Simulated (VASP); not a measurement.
# C10N in VASP: relaxation of the atoms with PBE+D3(BJ)

Aim: the relaxation of the atoms of C10N with PBE+D3(BJ).

All numbers are computed with VASP 6.6.1; they aren't measurements. Logs are shortened: lines on timing, memory, paths and dates and some standing lists are left out, and cuts for length are marked.

### 1 The cell of the first run

The cell holds a slab with vacuum, 11 atoms: a = 2.465 Å, b = 2.465 Å, c = 32.481 Å, α = 90.00°, β = 90.00°, γ = 120.00°.

### 2 Relaxation of the atoms, PBE+D3(BJ)

Contents of INCAR:

```
ALGO = Normal ; DIPOL = 0.5 0.5 0.489
EDIFF = 1E-6 ; EDIFFG = -0.03
ENCUT = 520 ; GGA = PE
IBRION = 2 ; IDIPOL = 3
ISIF = 2 ; ISMEAR = 0
IVDW = 12 ; LASPH = T
LCHARG = F ; LDIPOL = T
LREAL = F ; LWAVE = F
NELM = 80 ; NSW = 90
PREC = Accurate ; SIGMA = 0.1
```

Contents of KPOINTS:

```
k-points
0
Gamma
  12 12 1
```

Contents of POSCAR:

```
C10N
1.0
    2.4649634496      0.0000000000      0.0000000000
   -1.2324817248      2.1347209667      0.0000000000
    0.0000000000      0.0000000000     32.4810787455
C N
10 1
Selective dynamics
Direct
    0.0000000000      0.0000000000      0.2616908208  F F F
    0.6666666667      0.3333333333      0.2616908159  F F F
    0.0000000000      0.0000000000      0.3654518342  F F F
    0.3333333333      0.6666666667      0.3654518293  F F F
    0.0000000000      0.0000000000      0.4692128476  T T T
    0.6666666667      0.3333333333      0.4692128427  T T T
    0.0000000000      0.0000000000      0.5729738610  T T T
    0.3333333333      0.6666666667      0.5729738562  T T T
    0.0000000000      0.0000000000      0.6767348744  T T T
    0.6666666667      0.3333333333      0.6767348696  T T T
    0.3333333333      0.6666666667      0.6884339933  T T T
```

Potentials or basis: VASP PAW PBE potentials, release 64 (C, N).

Started as:

```
$ cat potpaw_PBE.64/C/POTCAR potpaw_PBE.64/N/POTCAR > POTCAR
$ mpirun -np 1 vasp_std > vasp.out
```

OUTCAR:

```text
EDIFF = 1E-6
   EDIFFG = -0.03
   ENCUT = 520
   GGA = PE
   IBRION = 2
   ISIF = 2
   ISMEAR = 0
   IVDW = 12
   LASPH = T
   LREAL = F
   NELM = 80
   NSW = 90
   PREC = Accurate
 IVDW          = 12

 ion  position               nearest neighbor table
   1  0.000  0.000  0.262-   2 1.42   2 1.42   2 1.42
   2  0.667  0.333  0.262-   1 1.42   1 1.42   1 1.42
   3  0.000  0.000  0.365-   4 1.42   4 1.42   4 1.42
   4  0.333  0.667  0.365-   3 1.42   3 1.42   3 1.42
   5  0.000  0.000  0.469-   6 1.42   6 1.42   6 1.42
   6  0.667  0.333  0.469-   5 1.42   5 1.42   5 1.42
   7  0.000  0.000  0.573-   8 1.42   8 1.42   8 1.42
   8  0.333  0.667  0.573-   7 1.42   7 1.42   7 1.42
   9  0.000  0.000  0.677-  10 1.42  10 1.42  10 1.42  11 1.47  11 1.47  11 1.47
  10  0.667  0.333  0.677-   9 1.42   9 1.42   9 1.42  11 1.47  11 1.47  11 1.47
  11  0.333  0.667  0.688-   9 1.47   9 1.47   9 1.47  10 1.47  10 1.47  10 1.47

  LATTYP: Found a hexagonal cell.
 ALAT       =     2.4649634496
 C/A-ratio  =    13.1771036000

  Lattice vectors:

 A1 = (   2.4649634496,   0.0000000000,   0.0000000000)
 A2 = (  -1.2324817248,   2.1347209667,   0.0000000000)
 A3 = (   0.0000000000,   0.0000000000,  32.4810787455)

Analysis of symmetry for initial positions (statically):
=====================================================================
 Subroutine PRICEL returns:
 Original cell was already a primitive cell.

 Routine SETGRP: Setting up the symmetry group for a
 hexagonal supercell.

 Subroutine GETGRP returns: Found  6 space group operations
 (whereof  6 operations were pure point group operations)
 out of a pool of 24 trial point group operations.

The static configuration has the point symmetry C_3v.

Analysis of symmetry for dynamics (positions and initial velocities):
=====================================================================
 Subroutine PRICEL returns:
 Original cell was already a primitive cell.

 Routine SETGRP: Setting up the symmetry group for a
 hexagonal supercell.

 Subroutine GETGRP returns: Found  6 space group operations
 (whereof  6 operations were pure point group operations)
 out of a pool of 24 trial point group operations.

The dynamic configuration has the point symmetry C_3v.

Analysis of constrained symmetry for selective dynamics:
=====================================================================
 Subroutine PRICEL returns:
 Original cell was already a primitive cell.

 Routine SETGRP: Setting up the symmetry group for a
 hexagonal supercell.

 Subroutine GETGRP returns: Found  6 space group operations
 (whereof  6 operations were pure point group operations)
 out of a pool of 24 trial point group operations.

The constrained configuration has the point symmetry C_3v.

 Subroutine INISYM returns: Found  6 space group operations
 (whereof  6 operations are pure point group operations),
 and found     1 'primitive' translations

----------------------------------------------------------------------------------------

                                     Primitive cell

  volume of cell :     170.9157

  direct lattice vectors                    reciprocal lattice vectors
     2.464963450  0.000000000  0.000000000     0.405685529  0.234222649  0.000000000
    -1.232481725  2.134720967  0.000000000     0.000000000  0.468445298  0.000000000
     0.000000000  0.000000000 32.481078745     0.000000000  0.000000000  0.030787155

  length of vectors
     2.464963450  2.464963450 32.481078745     0.468445298  0.468445298  0.030787155

  position of ions in fractional coordinates (direct lattice)
     0.000000000  0.000000000  0.261690821
     0.666666667  0.333333333  0.261690816
     0.000000000  0.000000000  0.365451834
     0.333333333  0.666666667  0.365451829
     0.000000000  0.000000000  0.469212848
     0.666666667  0.333333333  0.469212843
     0.000000000  0.000000000  0.572973861
     0.333333333  0.666666667  0.572973856
     0.000000000  0.000000000  0.676734874
     0.666666667  0.333333333  0.676734870
     0.333333333  0.666666667  0.688433993

  ion indices of the primitive-cell ions
   primitive index   ion index
                 1           1
[... 40 lines left out ...]
  0.083333 -0.000000  0.000000      6.000000
  0.166667 -0.000000  0.000000      6.000000
  0.250000 -0.000000  0.000000      6.000000
  0.333333 -0.000000  0.000000      6.000000
  0.416667 -0.000000  0.000000      6.000000
[... 11 lines left out ...]
  0.333333  0.250000  0.000000     12.000000
  0.333333  0.333333  0.000000      2.000000
   k-points           NKPTS =     19   k-points in BZ     NKDIM =     19   number of bands    NBANDS=     28
   number of dos      NEDOS =    301   number of ions     NIONS =     11
   total plane-waves  NPLWV =  81000
   dimension x,y,z NGX =    18 NGY =   18 NGZ =  250
   dimension x,y,z NGXF=    36 NGYF=   36 NGZF=  500
   ions per type =              10   1
   NGX,Y,Z   is equivalent  to a cutoff of  12.14, 12.14, 12.80 a.u.
   NGXF,Y,Z  is equivalent  to a cutoff of  24.28, 24.28, 25.59 a.u.
 SYSTEM =  unknown system
   PREC   = accura    normal or accurate (medium, high low for compatibility)
   ISTART =      0    job   : 0-new  1-cont  2-samecut
   ICHARG =      2    charge: 1-file 2-atom 10-const
   ISPIN  =      1    spin polarized calculation?
   LNONCOLLINEAR =      F non collinear calculations
   LSORBIT =      F    spin-orbit coupling
   LASPH  =      T    aspherical Exc in radial PAW
   ENCUT  =  520.0 eV  38.22 Ry    6.18 a.u.   4.58  4.58 60.39*2*pi/ulx,y,z
   NELM   =     80;   NELMIN=  2; NELMDL= -5     # of ELM steps
   EDIFF  = 0.1E-05   stopping-criterion for ELM
   LREAL  =      F    real-space projection
   EDIFFG = -.3E-01   stopping-criterion for IOM
   NSW    =     90    number of steps for IOM
   IBRION =      2    ionic relax: 0-MD 1-quasi-New 2-CG
   NFREE  =      1    steps in history (QN), initial steepest desc. (CG)
   ISIF   =      2    stress and relaxation
   ISYM   =      2    0-nonsym 1-usesym 2-fastsym
   POTIM  = 0.5000    time-step for ionic-motion
   TEBEG  =    0.0;   TEEND  =   0.0 temperature during run
   PSTRESS=    0.0 pullay stress
   NELECT =      45.0000    total number of electrons
   NUPDOWN=      -1.0000    fix difference up-down
   EMIN   =  10.00;   EMAX   =-10.00  energy-range for DOS
   EFERMI =   0.00;   METHOD = LEGACY
   ISMEAR =     0;   SIGMA  =   0.10  broadening in eV -4-tet -1-fermi 0-gaus
   EFERMI_NEDOS =   21; number of points for ismear=-14 and -15
   IALGO  =     38    algorithm
   IMIX   =      4    mixing-type and parameters
     AMIX     =   0.40;   BMIX     =  1.00
     AMIX_MAG =   1.60;   BMIX_MAG =  1.00
  volume/ion in A,a.u.               =      15.54       104.85
  Fermi-wavevector in a.u.,A,eV,Ry     =   1.049265  1.982822 14.979416  1.100956
  Thomas-Fermi vector in A             =   2.184220
   LORBIT       =      0    0 simple, 1 ext, 2 COOP (PROOUT), +10 PAW based schemes
   GGA     = PE    functional components
   LHFCALC =     F    Hartree Fock is set to
   AEXX    =    0.0000 exact exchange contribution
   IVDW    =    12    specifies the selected vdW correction
   LEPSILON=     F    determine dielectric tensor
   LRPA    =     F    only Hartree local field effects (RPA)
 conjugate gradient relaxation of ions
 non-spin polarized calculation
 Gauss-broadening in eV      SIGMA  =   0.10
  energy-cutoff  :      520.00
  volume of cell :      170.92
 maximum number of plane-waves:      4670
   NGX =  9   NGY =  9   NGZ =121

--------------------------------------- Ionic step        1  -------------------------------------------

 number of electron      44.9999990 magnetization

 Free energy of the ion-electron system (eV)
  ---------------------------------------------------
  ext. energy  EPLUGINS =         0.00000000
  ---------------------------------------------------
  free energy    TOTEN  =       -83.05193484 eV

  energy without entropy =      -83.04666741  energy(sigma->0) =      -83.04930112

------------------------ aborting loop because EDIFF is reached ----------------------------------------

 Edisp (eV)   -1.55197

 E8    (eV) :    -0.4455
[... 89 lines left out ...]
--------------------------------------- Ionic step        3  -------------------------------------------

 number of electron      44.9999989 magnetization

 E-fermi :   0.1619     XC(G=0):  -6.1327

 val. band max:        0.1580527276   @ k =   0.3333   0.3333   0.0000
 cond. band min:       0.2386173256   @ k =   0.3333   0.3333   0.0000
 fundamental gap:      0.0805645980
 Fermi energy:         0.1619011665

 k-point     1 :       0.0000    0.0000    0.0000
  band No.  band energies     occupation
      1     -20.9830      2.00000
      2     -19.5018      2.00000
      3     -19.4348      2.00000
      4     -19.3426      2.00000
      5     -19.2434      2.00000
      6     -14.8467      2.00000
[... 620 lines left out ...]
  FREE ENERGIE OF THE ION-ELECTRON SYSTEM (eV)
  ---------------------------------------------------
  free  energy   TOTEN  =       -95.4415351133 eV

  energy  without entropy=      -95.4372870622  energy(sigma->0) =      -95.43941109

 dipolmoment           0.000000      0.000000     -0.415790 electrons x Angstroem

[... ionic steps 4 to 82 ...]

--------------------------------------- Ionic step       83  -------------------------------------------

 number of electron      44.9999987 magnetization

------------------------ aborting loop because EDIFF is reached ----------------------------------------
[... 93 lines left out ...]
--------------------------------------- Ionic step       85  -------------------------------------------

 number of electron      44.9999987 magnetization

 dipolmoment           0.000000      0.000000      0.094990 electrons x Angstroem

 Free energy of the ion-electron system (eV)
  ---------------------------------------------------
  ext. energy  EPLUGINS =         0.00000000
  ---------------------------------------------------
  free energy    TOTEN  =       -95.10932057 eV

  energy without entropy =      -95.10241067  energy(sigma->0) =      -95.10586562

 E-fermi :  -0.0462     XC(G=0):  -6.4319

 val. band max:       -0.0465919528   @ k =   0.3333   0.3333   0.0000
 cond. band min:      -0.0297856994   @ k =   0.3333   0.3333   0.0000
 fundamental gap:      0.0168062534
 Fermi energy:        -0.0462182664

 k-point     1 :       0.0000    0.0000    0.0000
  band No.  band energies     occupation
      1     -19.6514      2.00000
      2     -19.5773      2.00000
      3     -19.4763      2.00000
      4     -19.3896      2.00000
      5     -18.7483      2.00000
      6     -14.2086      2.00000
[... 578 lines left out ...]
     27       0.4749      0.00000
     28       0.7940      0.00000

------------------------ aborting loop because EDIFF is reached ----------------------------------------

 vacuum level on the upper side and lower side of the slab       (xc-potential included)         1.509        -1.733

 Edisp (eV)   -1.52594

 E8    (eV) :    -0.4362

  FORCE on cell =-STRESS in cart. coord.  units (eV):
  Direction    XX          YY          ZZ          XY          YZ          ZX
  --------------------------------------------------------------------------------------
  -------------------------------------------------------------------------------------
  Total      -3.56822    -3.56822    -0.07197     0.00000    -0.00000    -0.00000
  in kB     -33.44880   -33.44880    -0.67464     0.00000    -0.00000    -0.00000
  external pressure =      -22.52 kB  Pullay stress =        0.00 kB
[... 26 lines left out ...]
  FREE ENERGIE OF THE ION-ELECTRON SYSTEM (eV)
  ---------------------------------------------------
  free  energy   TOTEN  =       -96.6352633556 eV

  energy  without entropy=      -96.6283534547  energy(sigma->0) =      -96.63180841

 reached required accuracy - stopping structural energy minimisation

 vacuum level on the upper side and lower side of the slab         7.399         4.090
```

It took 2.2 h on 1 thread of Intel Xeon Platinum 8259CL at 2.50GHz (Skylake/Cascade Lake), shared host; peak memory 0.35 GiB.

Results:

* Free energy: -96.6353 eV
* Energy gained by relaxing: 1093.8 meV/atom
* Ionic steps: 85
* Band gap on the k mesh: zero (an odd number of electrons rules out a gap without spin polarisation)
* Dispersion energy per atom: -0.139 eV

Step by step:
```csv
step,energy change (eV),largest force on free atoms (eV/Å),pressure (GPa)
1,0.0000,15.5782,21.97
4,-11.3665,1.0020,-0.01
7,-11.7020,0.6560,-1.05
10,-11.8557,0.6700,-1.50
13,-11.9197,0.3267,-1.65
16,-11.9486,0.2267,-1.75
19,-11.9705,0.3615,-1.88
22,-11.9900,0.2007,-1.97
25,-11.9957,0.2335,-2.02
28,-12.0000,0.0948,-2.04
31,-12.0013,0.1026,-2.05
34,-12.0033,0.0637,-2.06
37,-12.0047,0.1096,-2.07
40,-12.0087,0.1813,-2.09
43,-12.0112,0.0918,-2.10
46,-12.0144,0.2121,-2.11
49,-12.0160,0.2769,-2.13
52,-12.0193,0.1353,-2.14
55,-12.0214,0.1319,-2.15
58,-12.0236,0.0707,-2.16
61,-12.0247,0.0572,-2.17
64,-12.0253,0.0631,-2.17
67,-12.0264,0.0500,-2.18
70,-12.0269,0.0516,-2.18
73,-12.0277,0.0732,-2.20
76,-12.0281,0.0440,-2.21
79,-12.0284,0.0570,-2.21
82,-12.0301,0.0674,-2.23
85,-12.0314,0.0230,-2.25
```

Final structure:
```yaml
crystal:
  lattice:
    - [2.46496, 0.00000, 0.00000]
    - [-1.23248, 2.13472, 0.00000]
    - [0.00000, 0.00000, 32.48108]
  atoms:
    - { symbol: C, position: [0.00000, 0.00000, 0.26169] }
    - { symbol: C, position: [0.66667, 0.33333, 0.26169] }
    - { symbol: C, position: [0.00000, 0.00000, 0.36545] }
    - { symbol: C, position: [0.33333, 0.66667, 0.36545] }
    - { symbol: C, position: [0.00000, 0.00000, 0.47151] }
    - { symbol: C, position: [0.66667, 0.33333, 0.47150] }
    - { symbol: C, position: [0.00000, 0.00000, 0.57348] }
    - { symbol: C, position: [0.33333, 0.66667, 0.57347] }
    - { symbol: C, position: [0.00000, 0.00000, 0.67778] }
    - { symbol: C, position: [0.66667, 0.33333, 0.67780] }
    - { symbol: N, position: [0.33333, 0.66667, 0.77933] }
```

Levels at points of the mesh, in eV from the Fermi level:
| k point | band 19 | band 20 | band 21 | band 22 | band 23 | band 24 | band 25 | band 26 |
| --- | --- | --- | --- | --- | --- | --- | --- | --- |
| (0.00, 0.00, 0.00) | -2.91 | -2.23 | -2.23 | -1.93 | 2.70 | 2.70 | 3.58 | 4.68 |
| (0.50, 0.00, 0.00) | -2.46 | -2.22 | -2.10 | -1.49 | 0.18 | 1.47 | 1.53 | 1.63 |

Caveat: an odd number of electrons without spin polarisation forces a metal; a magnetic or distorted state may lie lower.
